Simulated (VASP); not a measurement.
# ZnSe (F-43m) in VASP: G0W0 quasiparticle levels with PBE

Aim: the G0W0 quasiparticle levels of ZnSe with PBE.

Everything below comes from runs of VASP 6.6.1. Logs are shortened: lines on timing, memory, paths and dates and some standing lists are left out, and cuts for length are marked.

## 1. The cell of the first run

Symmetry: F-43m, No. 216, cubic system. The conventional cell has a = 5.665 Å, b = 5.665 Å, c = 5.665 Å, α = 90.00°, β = 90.00°, γ = 90.00°. Within 3.2 Å of Zn (site symmetry -43m) lie 4 Se at 2.45 Å. Within 3.2 Å of Se (site symmetry -43m) lie 4 Zn at 2.45 Å.

## 2. G0W0 quasiparticle levels, PBE

POSCAR

```
ZnSe
1.0
    0.0000000000      2.8324206815      2.8324206815
    2.8324206815      0.0000000000      2.8324206815
    2.8324206815      2.8324206815      0.0000000000
Zn Se
1 1
Direct
    0.0000000000      0.0000000000      0.0000000000
    0.2500000000      0.2500000000      0.2500000000
```

INCAR.step1

```
SYSTEM = ZnSe
PREC = Accurate
ENCUT = 500
EDIFF = 1E-8
ISMEAR = 0
SIGMA = 0.01
LREAL = .False.
LASPH = .True.
NELM = 100
ALGO = Normal
LWAVE = .True.
LCHARG = .False.
GGA = PE
```

INCAR.step2

```
SYSTEM = ZnSe
PREC = Accurate
ENCUT = 500
EDIFF = 1E-8
ISMEAR = 0
SIGMA = 0.01
LREAL = .False.
LASPH = .True.
NELM = 1
ALGO = Exact
LWAVE = .True.
LCHARG = .False.
GGA = PE
NBANDS = 179
LOPTICS = .True.
ISTART = 1
```

INCAR.step3

```
SYSTEM = ZnSe
PREC = Accurate
ENCUT = 500
EDIFF = 1E-8
ISMEAR = 0
SIGMA = 0.01
LREAL = .False.
LASPH = .True.
ALGO = EVGW0
LWAVE = .False.
LCHARG = .False.
GGA = PE
NELMGW = 1
NBANDS = 179
ENCUTGW = 140.0
NOMEGA = 96
PRECFOCK = Fast
ISTART = 1
NBANDSGW = 17
OMEGAMAX = 20
```

KPOINTS

```
Automatic mesh
0
Gamma
  4 4 4
  0 0 0
```

Potentials or basis: VASP PAW PBE potentials, release 64 (Zn_GW, Se_GW).

The run is started by

```console
$ cat potpaw_PBE.64/Zn_GW/POTCAR potpaw_PBE.64/Se_GW/POTCAR > POTCAR
$ cp INCAR.step1 INCAR
$ mpirun -np 1 vasp_std > vasp.out
$ cp INCAR.step2 INCAR
$ mpirun -np 1 vasp_std > vasp.out
$ cp INCAR.step3 INCAR
$ mpirun -np 1 vasp_std > vasp.out
```

OUTCAR:

```text
SYSTEM = ZnSe
   PREC = Accurate
   ENCUT = 500
   EDIFF = 1E-8
   ISMEAR = 0
   LREAL = .False.
   LASPH = .True.
   GGA = PE
   NELMGW = 1
   ENCUTGW = 140.0
   PRECFOCK = Fast
   ISTART = 1

 ion  position               nearest neighbor table
   1  0.000  0.000  0.000-   2 2.45   2 2.45   2 2.45   2 2.45
   2  0.250  0.250  0.250-   1 2.45   1 2.45   1 2.45   1 2.45

  LATTYP: Found a face centered cubic cell.
 ALAT       =     5.6648413630

  Lattice vectors:

 A1 = (   0.0000000000,   2.8324206815,   2.8324206815)
 A2 = (   2.8324206815,   0.0000000000,   2.8324206815)
 A3 = (   2.8324206815,   2.8324206815,   0.0000000000)

Analysis of symmetry for initial positions (statically):
=====================================================================
 Subroutine PRICEL returns:
 Original cell was already a primitive cell.

 Routine SETGRP: Setting up the symmetry group for a
 face centered cubic supercell.

 Subroutine GETGRP returns: Found 24 space group operations
 (whereof 24 operations were pure point group operations)
 out of a pool of 48 trial point group operations.

The static configuration has the point symmetry T_d .

Analysis of symmetry for dynamics (positions and initial velocities):
=====================================================================
 Subroutine PRICEL returns:
 Original cell was already a primitive cell.

 Routine SETGRP: Setting up the symmetry group for a
 face centered cubic supercell.

 Subroutine GETGRP returns: Found 24 space group operations
 (whereof 24 operations were pure point group operations)
 out of a pool of 48 trial point group operations.

The dynamic configuration has the point symmetry T_d .

 Subroutine INISYM returns: Found 24 space group operations
 (whereof 24 operations are pure point group operations),
 and found     1 'primitive' translations

----------------------------------------------------------------------------------------

                                     Primitive cell

  volume of cell :      45.4468

  direct lattice vectors                    reciprocal lattice vectors
     0.000000000  2.832420681  2.832420681    -0.176527450  0.176527450  0.176527450
     2.832420681  0.000000000  2.832420681     0.176527450 -0.176527450  0.176527450
     2.832420681  2.832420681  0.000000000     0.176527450  0.176527450 -0.176527450

  length of vectors
     4.005647742  4.005647742  4.005647742     0.305754512  0.305754512  0.305754512

  position of ions in fractional coordinates (direct lattice)
     0.000000000  0.000000000  0.000000000
     0.250000000  0.250000000  0.250000000

  ion indices of the primitive-cell ions
   primitive index   ion index
                 1           1
                 2           2

----------------------------------------------------------------------------------------

 KPOINTS: Automatic mesh

Automatic generation of k-mesh.
 Grid dimensions read from file:
 generate k-points for:    4    4    4

 Generating k-lattice:

  Cartesian coordinates                     Fractional coordinates (reciprocal lattice)
    -0.044131862  0.044131862  0.044131862     0.250000000  0.000000000  0.000000000
     0.044131862 -0.044131862  0.044131862     0.000000000  0.250000000  0.000000000
     0.044131862  0.044131862 -0.044131862     0.000000000  0.000000000  0.250000000

  Length of vectors
     0.076438628  0.076438628  0.076438628

  Shift w.r.t. Gamma in fractional coordinates (k-lattice)
     0.000000000  0.000000000  0.000000000

 Subroutine IBZKPT returns following result:
 ===========================================

 Found      8 irreducible k-points:

 Following reciprocal coordinates:
            Coordinates               Weight
  0.000000  0.000000  0.000000      1.000000
  0.250000  0.000000  0.000000      8.000000
  0.500000  0.000000  0.000000      4.000000
  0.250000  0.250000  0.000000      6.000000
  0.500000  0.250000  0.000000     24.000000
 -0.250000  0.250000  0.000000     12.000000
  0.500000  0.500000  0.000000      3.000000
 -0.250000  0.500000  0.250000      6.000000
   k-points           NKPTS =      8   k-points in BZ     NKDIM =     64   number of bands    NBANDS=    179
   number of dos      NEDOS =    301   number of ions     NIONS =      2
   total plane-waves  NPLWV =  27000
   dimension x,y,z NGX =    30 NGY =   30 NGZ =   30
   dimension x,y,z NGXF=    60 NGYF=   60 NGZF=   60
   ions per type =               1   1
   NGX,Y,Z   is equivalent  to a cutoff of  12.45, 12.45, 12.45 a.u.
   NGXF,Y,Z  is equivalent  to a cutoff of  24.90, 24.90, 24.90 a.u.
 SYSTEM =  ZnSe
   PREC   = accura    normal or accurate (medium, high low for compatibility)
   ISTART =      1    job   : 0-new  1-cont  2-samecut
   ICHARG =      0    charge: 1-file 2-atom 10-const
   ISPIN  =      1    spin polarized calculation?
   LNONCOLLINEAR =      F non collinear calculations
   LSORBIT =      F    spin-orbit coupling
   LASPH  =      T    aspherical Exc in radial PAW
   ENCUT  =  500.0 eV  36.75 Ry    6.06 a.u.   7.30  7.30  7.30*2*pi/ulx,y,z
   NELM   =     60;   NELMIN=  2; NELMDL=  0     # of ELM steps
   EDIFF  = 0.1E-07   stopping-criterion for ELM
   LREAL  =      F    real-space projection
   EDIFFG = 0.1E-06   stopping-criterion for IOM
   NSW    =      0    number of steps for IOM
   IBRION =     -1    ionic relax: 0-MD 1-quasi-New 2-CG
   NFREE  =      0    steps in history (QN), initial steepest desc. (CG)
   ISIF   =      0    stress and relaxation
   ISYM   =      3    0-nonsym 1-usesym 2-fastsym
   POTIM  = 0.5000    time-step for ionic-motion
   TEBEG  =    0.0;   TEEND  =   0.0 temperature during run
   PSTRESS=    0.0 pullay stress
   NELECT =      18.0000    total number of electrons
   NUPDOWN=      -1.0000    fix difference up-down
   EMIN   =  10.00;   EMAX   =-10.00  energy-range for DOS
   EFERMI =   0.00;   METHOD = LEGACY
   ISMEAR =     0;   SIGMA  =   0.01  broadening in eV -4-tet -1-fermi 0-gaus
   EFERMI_NEDOS =   21; number of points for ismear=-14 and -15
   IALGO  =     38    algorithm
   IMIX   =      4    mixing-type and parameters
     AMIX     =   0.40;   BMIX     =  1.00
     AMIX_MAG =   1.60;   BMIX_MAG =  1.00
  volume/ion in A,a.u.               =      22.72       153.35
  Fermi-wavevector in a.u.,A,eV,Ry     =   1.202259  2.271939 19.666213  1.445426
  Thomas-Fermi vector in A             =   2.338045
   LORBIT       =      0    0 simple, 1 ext, 2 COOP (PROOUT), +10 PAW based schemes
   GGA     = PE    functional components
   LHFCALC =     T    Hartree Fock is set to
   PRECFOCK=fast      Normal, Fast or Accurate (Low or Medium for compatibility)
   ENCUT4O =  -1.0   cutoff for four orbital integrals eV
   NKREDX  =     1    reduce k-point grid by
   NKREDY  =     1    reduce k-point grid by
   NKREDZ  =     1    reduce k-point grid by
   AEXX    =    1.0000 exact exchange contribution
   HFSCREEN=    0.0000 screening length (either q_TF or 0.3 A-1)
   HFSCREENC=   0.0000 screening length for correlation (either q_TF or 0.3 A-1)
   ENCUTFOCK=  -1.0 apply spherical cutoff to Coloumb kernel
   IVDW    =     0    specifies the selected vdW correction
   LEPSILON=     F    determine dielectric tensor
   LRPA    =     F    only Hartree local field effects (RPA)
   LRPAFORCE           =     F    calculate RPA forces
   ENCUTGW             = 140.0    cutoff for response function in eV
   ENCUTGWSOFT         = 112.0    soft cutoff for Coulomb kernel in GW response function in eV
   ENCUTLF             =  -1.0    cutoff for local field effects
   NELMGW              =     1    number of iterations in solving QP/BSE equation
   NELMHF              =     1    number of iterations in the inner HF iteration
   NKREDLFX            =     1    NKREDLFY  =   1   NKREDLFZ  =   1
 non-spin polarized calculation
 Gauss-broadening in eV      SIGMA  =   0.01
  energy-cutoff  :      500.00
  volume of cell :       45.45
 maximum number of plane-waves:      1174
 NGX is ok and might be reduce to    30
   NGX = 15   NGY = 15   NGZ = 15
 maximum number of plane-waves:       176
 NGX is ok and might be reduce to    18

 QP shifts <psi_nk| G(iteration)W_0 |psi_nk>: iteration 1
 for sc-GW calculations column KS-energies equals QP-energies in previous step
 and V_xc(KS)=  KS-energies - (<T + V_ion + V_H > + <T+V_H+V_ion>^1  + <V_x>^1)

 k-point   1 :       0.0000    0.0000    0.0000
  band No.  KS-energies  QP-energies   sigma(KS)   V_xc(KS)     V^pw_x(r,r')   Z            occupation Imag(sigma)

      1     -10.5740     -11.0793     -13.1026     -12.3143     -19.8487       0.6410       2.0000       1.0144
      2      -3.8874      -5.4856     -22.0872     -19.6823     -30.8557       0.6645       2.0000       0.1497
      3      -3.8874      -5.4856     -22.0872     -19.6823     -30.8557       0.6645       2.0000       0.1497
      4      -3.8874      -5.4856     -22.0872     -19.6823     -30.8557       0.6645       2.0000       0.1497
      5      -3.5191      -5.2090     -23.0103     -20.4961     -32.0550       0.6722       2.0000       0.1301
      6      -3.5191      -5.2090     -23.0103     -20.4961     -32.0550       0.6722       2.0000       0.1301
[... 9 lines left out ...]
     16      14.1333      14.2897     -10.1206     -10.3325      -5.0154       0.7382       0.0000      -0.2419
     17      15.7242      15.5249      -7.8789      -7.6132      -2.2731       0.7497       0.0000      -0.4864

 k-point   2 :       0.2500    0.0000    0.0000
  band No.  KS-energies  QP-energies   sigma(KS)   V_xc(KS)     V^pw_x(r,r')   Z            occupation Imag(sigma)

      1     -10.2093     -10.7265     -13.3509     -12.5597     -19.9650       0.6537       2.0000       0.9886
      2      -3.8370      -5.4421     -22.1941     -19.7814     -30.9915       0.6653       2.0000       0.1492
      3      -3.8370      -5.4421     -22.1941     -19.7814     -30.9915       0.6653       2.0000       0.1492
      4      -3.8249      -5.3826     -21.4667     -19.1297     -29.9302       0.6665       2.0000       0.1566
      5      -3.5190      -5.2112     -23.0053     -20.4930     -32.0547       0.6736       2.0000       0.1310
      6      -3.5190      -5.2112     -23.0053     -20.4930     -32.0547       0.6736       2.0000       0.1310
[... 9 lines left out ...]
     16      13.3889      13.2500      -7.5298      -7.3431      -2.2284       0.7438       0.0000      -0.2637
     17      16.6508      16.6908      -8.7380      -8.7918      -2.8148       0.7419       0.0000      -0.5231

 k-point   3 :       0.5000    0.0000    0.0000
  band No.  KS-energies  QP-energies   sigma(KS)   V_xc(KS)     V^pw_x(r,r')   Z            occupation Imag(sigma)
[... 85 lines left out ...]
      1      -9.5082     -10.0210     -13.9233     -13.1705     -20.3652       0.6811       2.0000       0.9284
      2      -3.8557      -5.3723     -20.6221     -18.3622     -28.6978       0.6711       2.0000       0.1634
      3      -3.6348      -5.2786     -22.7382     -20.2835     -31.7142       0.6696       2.0000       0.1461
      4      -3.6348      -5.2786     -22.7382     -20.2835     -31.7142       0.6696       2.0000       0.1461
      5      -3.4709      -5.1708     -23.1206     -20.6036     -32.2083       0.6754       2.0000       0.1301
      6      -3.3383      -4.9801     -22.6405     -20.2058     -31.5246       0.6744       2.0000       0.1449
[... 9 lines left out ...]
     16      17.0832      17.1812     -10.2008     -10.3316      -4.4719       0.7494       0.0000      -0.5111
     17      17.0832      17.1812     -10.2008     -10.3316      -4.4719       0.7494       0.0000      -0.5111

 k-point   8 :      -0.2500    0.5000    0.2500
  band No.  KS-energies  QP-energies   sigma(KS)   V_xc(KS)     V^pw_x(r,r')   Z            occupation Imag(sigma)

      1      -9.5032     -10.0080     -13.9375     -13.1853     -20.3859       0.6711       2.0000       0.9155
      2      -3.7703      -5.3726     -21.9076     -19.5192     -30.5391       0.6709       2.0000       0.1508
      3      -3.6809      -5.3289     -22.6908     -20.2283     -31.6814       0.6692       2.0000       0.1457
      4      -3.5514      -5.2021     -22.5540     -20.0963     -31.4021       0.6717       2.0000       0.1359
      5      -3.5486      -5.2297     -22.9877     -20.4860     -32.0669       0.6720       2.0000       0.1383
      6      -3.2166      -4.8710     -23.0142     -20.5676     -31.9887       0.6762       2.0000       0.1433
[... 9 lines left out ...]
     16      16.7622      16.7400      -9.2332      -9.2032      -3.4335       0.7390       0.0000      -0.5331
     17      17.3047      17.5547      -9.9577     -10.2974      -3.9197       0.7358       0.0000      -0.5467
```

Wall time 4.2 min (1 thread of Intel Xeon Platinum 8488C (Sapphire Rapids), shared host); peak memory 0.48 GiB.

Results:

```
Quasiparticle gap                                   : 2.39 eV
Least direct quasiparticle gap                      : 2.39 eV
Band gap of the starting levels on the mesh         : 1.27 eV
Least direct gap of the starting levels on the mesh : 1.27 eV
```

Caveat: the k points lie up to 0.48 Å⁻¹ apart; bands, screening cutoff and mesh are small and nothing is extrapolated, so the quasiparticle values aren't converged.
